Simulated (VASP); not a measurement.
# WSeS in VASP: single point with PBEsol+D4

Aim: the single point of WSeS with PBEsol+D4.

Program: VASP 6.6.1. These are calculated values, not measurements. Logs are shortened: lines on timing, memory, paths and dates and some standing lists are left out, and cuts for length are marked.

### 1 The cell of the first run

The cell holds a slab with vacuum, 3 atoms: a = 3.238 Å, b = 3.238 Å, c = 24.520 Å, α = 90.00°, β = 90.00°, γ = 120.00°.

### 2 Single point, PBEsol+D4

INCAR reads:

```
SYSTEM = WSeS
  ALGO = Normal
  DIPOL = 0.5 0.5 0.620
  EDIFF = 1E-6
  ENCUT = 400
  GGA = PS
  GGA_COMPAT = .False.
  IDIPOL = 3
  ISIF = 2
  ISMEAR = 0
  IVDW = 13
  LASPH = .True.
  LCHARG = .False.
  LDIPOL = .True.
  LREAL = .False.
  LWAVE = .False.
  NBANDS = 20
  NELM = 120
  NELMDL = -8
  PREC = Accurate
  SIGMA = 0.04
```

KPOINTS reads:

```
k-points
0
Gamma
  12 12 1
  0 0 0
```

POSCAR reads:

```
WSeS
1.0
    3.2376258951      0.0000000000      0.0000000000
   -1.6188129476      2.8038662731      0.0000000000
    0.0000000000      0.0000000000     24.5200000000
S W Se
1 1 1
Direct
    0.3333333333      0.6666666667      0.5554881282
    0.0000000000      0.0000000000      0.6172077130
    0.3333333333      0.6666666667      0.6862838862
```

Potentials or basis: VASP PAW PBE potentials, release 64 (S, W_sv, Se).

Launch:

```
cat potpaw_PBE.64/S/POTCAR potpaw_PBE.64/W_sv/POTCAR potpaw_PBE.64/Se/POTCAR > POTCAR
mpirun -np 1 vasp_std > vasp.out
```

OUTCAR:

```text
SYSTEM = WSeS
   EDIFF = 1E-6
   ENCUT = 400
   GGA = PS
   ISIF = 2
   ISMEAR = 0
   IVDW = 13
   LASPH = .True.
   LREAL = .False.
   NELM = 120
   NELMDL = -8
   PREC = Accurate

 ion  position               nearest neighbor table
   1  0.333  0.667  0.555-   2 2.41   2 2.41   2 2.41
   2  0.000  0.000  0.617-   1 2.41   1 2.41   1 2.41   3 2.52   3 2.52   3 2.52
   3  0.333  0.667  0.686-   2 2.52   2 2.52   2 2.52

  LATTYP: Found a hexagonal cell.
 ALAT       =     3.2376258951
 C/A-ratio  =     7.5734506686

  Lattice vectors:

 A1 = (   3.2376258951,   0.0000000000,   0.0000000000)
 A2 = (  -1.6188129476,   2.8038662731,   0.0000000000)
 A3 = (   0.0000000000,   0.0000000000,  24.5200000000)

Analysis of symmetry for initial positions (statically):
=====================================================================
 Subroutine PRICEL returns:
 Original cell was already a primitive cell.

 Routine SETGRP: Setting up the symmetry group for a
 hexagonal supercell.

 Subroutine GETGRP returns: Found  6 space group operations
 (whereof  6 operations were pure point group operations)
 out of a pool of 24 trial point group operations.

The static configuration has the point symmetry C_3v.

Analysis of symmetry for dynamics (positions and initial velocities):
=====================================================================
 Subroutine PRICEL returns:
 Original cell was already a primitive cell.

 Routine SETGRP: Setting up the symmetry group for a
 hexagonal supercell.

 Subroutine GETGRP returns: Found  6 space group operations
 (whereof  6 operations were pure point group operations)
 out of a pool of 24 trial point group operations.

The dynamic configuration has the point symmetry C_3v.

 Subroutine INISYM returns: Found  6 space group operations
 (whereof  6 operations are pure point group operations),
 and found     1 'primitive' translations

----------------------------------------------------------------------------------------

                                     Primitive cell

  volume of cell :     222.5894

  direct lattice vectors                    reciprocal lattice vectors
     3.237625895  0.000000000  0.000000000     0.308868298  0.178325195  0.000000000
    -1.618812948  2.803866273  0.000000000     0.000000000  0.356650390  0.000000000
     0.000000000  0.000000000 24.520000000     0.000000000  0.000000000  0.040783034

  length of vectors
     3.237625895  3.237625895 24.520000000     0.356650390  0.356650390  0.040783034

  position of ions in fractional coordinates (direct lattice)
     0.333333333  0.666666667  0.555488128
     0.000000000  0.000000000  0.617207713
     0.333333333  0.666666667  0.686283886

  ion indices of the primitive-cell ions
   primitive index   ion index
                 1           1
                 2           2
                 3           3

----------------------------------------------------------------------------------------

 KPOINTS: k-points

Automatic generation of k-mesh.
 Grid dimensions read from file:
 generate k-points for:   12   12    1

 Generating k-lattice:

  Cartesian coordinates                     Fractional coordinates (reciprocal lattice)
     0.025739025  0.014860433  0.000000000     0.083333333  0.000000000  0.000000000
     0.000000000  0.029720866  0.000000000     0.000000000  0.083333333  0.000000000
     0.000000000  0.000000000  0.040783034     0.000000000  0.000000000  1.000000000

  Length of vectors
     0.029720866  0.029720866  0.040783034

  Shift w.r.t. Gamma in fractional coordinates (k-lattice)
     0.000000000  0.000000000  0.000000000

 Subroutine IBZKPT returns following result:
 ===========================================

 Found     19 irreducible k-points:

 Following reciprocal coordinates:
            Coordinates               Weight
  0.000000  0.000000  0.000000      1.000000
  0.083333  0.000000  0.000000      6.000000
  0.166667  0.000000  0.000000      6.000000
  0.250000  0.000000  0.000000      6.000000
  0.333333  0.000000  0.000000      6.000000
  0.416667  0.000000  0.000000      6.000000
[... 11 lines left out ...]
  0.333333  0.250000  0.000000     12.000000
  0.333333  0.333333  0.000000      2.000000
   k-points           NKPTS =     19   k-points in BZ     NKDIM =     19   number of bands    NBANDS=     20
   number of dos      NEDOS =    301   number of ions     NIONS =      3
   total plane-waves  NPLWV =  92160
   dimension x,y,z NGX =    24 NGY =   24 NGZ =  160
   dimension x,y,z NGXF=    48 NGYF=   48 NGZF=  320
   ions per type =               1   1   1
   NGX,Y,Z   is equivalent  to a cutoff of  12.32, 12.32, 10.85 a.u.
   NGXF,Y,Z  is equivalent  to a cutoff of  24.65, 24.65, 21.70 a.u.
 SYSTEM =  WSeS
   PREC   = accura    normal or accurate (medium, high low for compatibility)
   ISTART =      0    job   : 0-new  1-cont  2-samecut
   ICHARG =      2    charge: 1-file 2-atom 10-const
   ISPIN  =      1    spin polarized calculation?
   LNONCOLLINEAR =      F non collinear calculations
   LSORBIT =      F    spin-orbit coupling
   LASPH  =      T    aspherical Exc in radial PAW
   ENCUT  =  400.0 eV  29.40 Ry    5.42 a.u.   5.28  5.28 39.99*2*pi/ulx,y,z
   NELM   =    120;   NELMIN=  2; NELMDL= -8     # of ELM steps
   EDIFF  = 0.1E-05   stopping-criterion for ELM
   LREAL  =      F    real-space projection
   EDIFFG = 0.1E-04   stopping-criterion for IOM
   NSW    =      0    number of steps for IOM
   IBRION =     -1    ionic relax: 0-MD 1-quasi-New 2-CG
   NFREE  =      0    steps in history (QN), initial steepest desc. (CG)
   ISIF   =      2    stress and relaxation
   ISYM   =      2    0-nonsym 1-usesym 2-fastsym
   POTIM  = 0.5000    time-step for ionic-motion
   TEBEG  =    0.0;   TEEND  =   0.0 temperature during run
   PSTRESS=    0.0 pullay stress
   NELECT =      26.0000    total number of electrons
   NUPDOWN=      -1.0000    fix difference up-down
   EMIN   =  10.00;   EMAX   =-10.00  energy-range for DOS
   EFERMI =   0.00;   METHOD = LEGACY
   ISMEAR =     0;   SIGMA  =   0.04  broadening in eV -4-tet -1-fermi 0-gaus
   EFERMI_NEDOS =   21; number of points for ismear=-14 and -15
   IALGO  =     38    algorithm
   IMIX   =      4    mixing-type and parameters
     AMIX     =   0.40;   BMIX     =  1.00
     AMIX_MAG =   1.60;   BMIX_MAG =  1.00
  volume/ion in A,a.u.               =      74.20       500.70
  Fermi-wavevector in a.u.,A,eV,Ry     =   0.800260  1.512272  8.713391  0.640416
  Thomas-Fermi vector in A             =   1.907522
   LORBIT       =      0    0 simple, 1 ext, 2 COOP (PROOUT), +10 PAW based schemes
   GGA     = PS    functional components
   LHFCALC =     F    Hartree Fock is set to
   AEXX    =    0.0000 exact exchange contribution
   IVDW    =    13    specifies the selected vdW correction
   LEPSILON=     F    determine dielectric tensor
   LRPA    =     F    only Hartree local field effects (RPA)
 non-spin polarized calculation
 Gauss-broadening in eV      SIGMA  =   0.04
  energy-cutoff  :      400.00
  volume of cell :      222.59
 maximum number of plane-waves:      4069
 NGX is ok and might be reduce to    24
   NGX = 11   NGY = 11   NGZ = 79

 dipolmoment           0.000000      0.000000      0.000018 electrons x Angstroem

 number of electron      26.0000003 magnetization

 dipolmoment           0.000000      0.000000     -0.033809 electrons x Angstroem

 Free energy of the ion-electron system (eV)
  ---------------------------------------------------
  ext. energy  EPLUGINS =         0.00000000
  ---------------------------------------------------
  free energy    TOTEN  =       -24.20455388 eV

  energy without entropy =      -24.20455388  energy(sigma->0) =      -24.20455388

 E-fermi :  -2.1841     XC(G=0):  -3.2216

 val. band max:       -2.4919314770   @ k =   0.0000   0.0000   0.0000
 cond. band min:      -0.8113435451   @ k =   0.3333   0.3333   0.0000
 fundamental gap:      1.6805879319
 Fermi energy:        -2.1841399977

 k-point     1 :       0.0000    0.0000    0.0000
  band No.  band energies     occupation
      1     -76.4131      2.00000
      2     -40.6659      2.00000
      3     -40.5252      2.00000
      4     -40.5252      2.00000
      5     -17.3350      2.00000
      6     -15.7441      2.00000
[... 12 lines left out ...]
     19       2.7276      0.00000
     20       3.0156      0.00000

 k-point     2 :       0.0833    0.0000    0.0000
  band No.  band energies     occupation
      1     -76.4122      2.00000
      2     -40.6623      2.00000
      3     -40.5445      2.00000
      4     -40.5297      2.00000
      5     -17.2245      2.00000
      6     -15.6964      2.00000
[... 12 lines left out ...]
     19       3.0261      0.00000
     20       3.1526      0.00000

 k-point     3 :       0.1667    0.0000    0.0000
  band No.  band energies     occupation
      1     -76.4098      2.00000
      2     -40.6526      2.00000
      3     -40.5968      2.00000
      4     -40.5420      2.00000
      5     -16.9084      2.00000
      6     -15.5610      2.00000
[... 12 lines left out ...]
     19       3.5194      0.00000
     20       3.5666      0.00000

 k-point     4 :       0.2500    0.0000    0.0000
  band No.  band energies     occupation
      1     -76.4064      2.00000
      2     -40.6674      2.00000
      3     -40.6392      2.00000
      4     -40.5586      2.00000
      5     -16.4345      2.00000
      6     -15.3620      2.00000
[... 314 lines left out ...]
 k-point    18 :       0.3333    0.2500    0.0000
  band No.  band energies     occupation
      1     -76.3986      2.00000
      2     -40.7579      2.00000
      3     -40.6729      2.00000
      4     -40.6077      2.00000
      5     -15.0196      2.00000
      6     -14.7700      2.00000
[... 12 lines left out ...]
     19       4.9956      0.00000
     20       6.3803      0.00000

 k-point    19 :       0.3333    0.3333    0.0000
  band No.  band energies     occupation
      1     -76.3982      2.00000
      2     -40.7363      2.00000
      3     -40.7063      2.00000
      4     -40.6059      2.00000
      5     -14.9277      2.00000
      6     -14.7249      2.00000
[... 12 lines left out ...]
     19       4.3166      0.00000
     20       6.6868      0.00000

------------------------ aborting loop because EDIFF is reached ----------------------------------------

 vacuum level on the upper side and lower side of the slab       (xc-potential included)        -0.338         0.320

  DFT-D4 for vdW energy calculation

  Edisp (eV):   -0.54022

  FORCE on cell =-STRESS in cart. coord.  units (eV):
  Direction    XX          YY          ZZ          XY          YZ          ZX
  --------------------------------------------------------------------------------------
  -------------------------------------------------------------------------------------
  Total      -1.24123    -1.24123     0.26293     0.00000     0.00000     0.00000
  in kB      -8.93423    -8.93423     1.89256     0.00000     0.00000     0.00000
  external pressure =       -5.33 kB  Pullay stress =        0.00 kB

 VOLUME and BASIS-vectors are now :
 -----------------------------------------------------------------------------
  energy-cutoff  :      400.00
  volume of cell :      222.59
      direct lattice vectors                 reciprocal lattice vectors
     3.237625895  0.000000000  0.000000000     0.308868298  0.178325195  0.000000000
    -1.618812948  2.803866273  0.000000000     0.000000000  0.356650390  0.000000000
     0.000000000  0.000000000 24.520000000     0.000000000  0.000000000  0.040783034

 POSITION                                       TOTAL-FORCE (eV/Angst)
 -----------------------------------------------------------------------------------
     -0.00000      1.86924     13.62057        -0.000000     -0.000000     -0.134638
      0.00000      0.00000     15.13393         0.000000     -0.000000      0.087869
     -0.00000      1.86924     16.82768        -0.000000      0.000000      0.046770
 -----------------------------------------------------------------------------------
    total drift:                                0.000000      0.000000      0.000334

  FREE ENERGIE OF THE ION-ELECTRON SYSTEM (eV)
  ---------------------------------------------------
  free  energy   TOTEN  =       -24.7447714367 eV

  energy  without entropy=      -24.7447714367  energy(sigma->0) =      -24.74477144

 vacuum level on the upper side and lower side of the slab         2.630         3.323
```

Wall time 2 min (1 thread of Intel Xeon (Emerald Rapids), shared host); peak memory 0.3 GiB.

Results:

| Item | Value |
| --- | --- |
| Free energy | -24.7448 eV |
| Largest force | 0.135 eV/Å |
| Band gap on the k mesh | 1.68 eV (least direct gap 1.69 eV) |
| Dispersion energy per atom | -0.180 eV |

Forces in eV/Å, atoms in the order of the input:
```
S    0.000  0.000 -0.135
W    0.000  0.000  0.088
Se   0.000  0.000  0.047
```

Levels at points of the mesh, in eV from the valence-band top:
```tsv
k point	band 9	band 10	band 11	band 12	band 13	band 14	band 15	band 16	band 17	band 18
(0.00, 0.00, 0.00)	-2.79	-2.17	-1.32	-1.32	0.00	2.99	2.99	3.27	3.27	4.55
(0.50, 0.00, 0.00)	-4.29	-3.28	-2.07	-1.03	-0.90	2.66	3.02	3.88	4.71	4.85
```

Caveat: the PAW data sets were made with another functional, which shifts forces and pressure a little; spin-orbit coupling is left out, which moves the levels of the heavy elements.
